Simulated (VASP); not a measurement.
Here is a VASP 6.6.1 calculation.

File INCAR:

```
SYSTEM = Na2Pd2O3
PREC = Accurate
ENCUT = 600
EDIFF = 1E-7
ISMEAR = 0
SIGMA = 0.15
LREAL = .FALSE.
LASPH = .TRUE.
NELM = 120
ALGO = Normal
ISIF = 3
LWAVE = .FALSE.
LCHARG = .FALSE.
GGA = PE
IBRION = 2
NSW = 36
EDIFFG = -0.08
GGA_COMPAT = .FALSE.
NELMIN = 4
```

File KPOINTS:

```
regular mesh
0
G
  3 3 2
  0 0 0
```

File POSCAR:

```
Na2Pd2O3
1.0
    4.0657736400      0.0000000000      0.0000000000
   -2.0328868200      3.5210632600      0.0000000000
    0.0000000000      0.0000000000      7.3046957800
Na Pd O
2 2 3
Direct
    0.0000000000      0.0000000000      0.1930799300
    0.0000000000      0.0000000000      0.8069200700
    0.3333333300      0.6666666700      0.9923641500
    0.6666666700      0.3333333300      0.0076358500
    0.5000000000      0.0000000000      0.5000000000
    0.0000000000      0.5000000000      0.5000000000
    0.5000000000      0.5000000000      0.5000000000
```

Potentials or basis: VASP PAW PBE potentials, release 64 (Na_pv, Pd, O).

The run is started by

```sh
$ cat potpaw_PBE.64/Na_pv/POTCAR potpaw_PBE.64/Pd/POTCAR potpaw_PBE.64/O/POTCAR > POTCAR
$ mpirun -np 1 vasp_std > vasp.out
```

Problem. Estimate the space group after relaxing (to 0.1 Å).

Solution. P6/mmm (No. 191).

Problem. Estimate the relaxed volume.

Solution. 16.93 Å³/atom.

Problem. Predict the band gap on the k mesh.

Solution. Zero (bands 26 and 27 overlap by 0.08 eV).

Final structure:
```
Na Pd O
1.0
     4.13872    0.00000    0.00000
    -2.06936    3.58424    0.00000
     0.00000    0.00000    7.99119
Na Pd O
2 2 3
Cartesian
  0.0000 0.0000 2.5516
  0.0000 0.0000 5.4396
  0.0000 2.3895 7.9592
  2.0694 1.1947 0.0320
  2.0694 0.0000 3.9956
  -1.0347 1.7921 3.9956
  1.0347 1.7921 3.9956
```

Caveat: the k points lie up to 0.58 Å⁻¹ apart in the final cell.

Timing: the PBE cell relaxation behind this (7 atoms in its input) took 3.8 min on one MPI rank of Intel Xeon 8481C. The host was shared, so the time is rough.
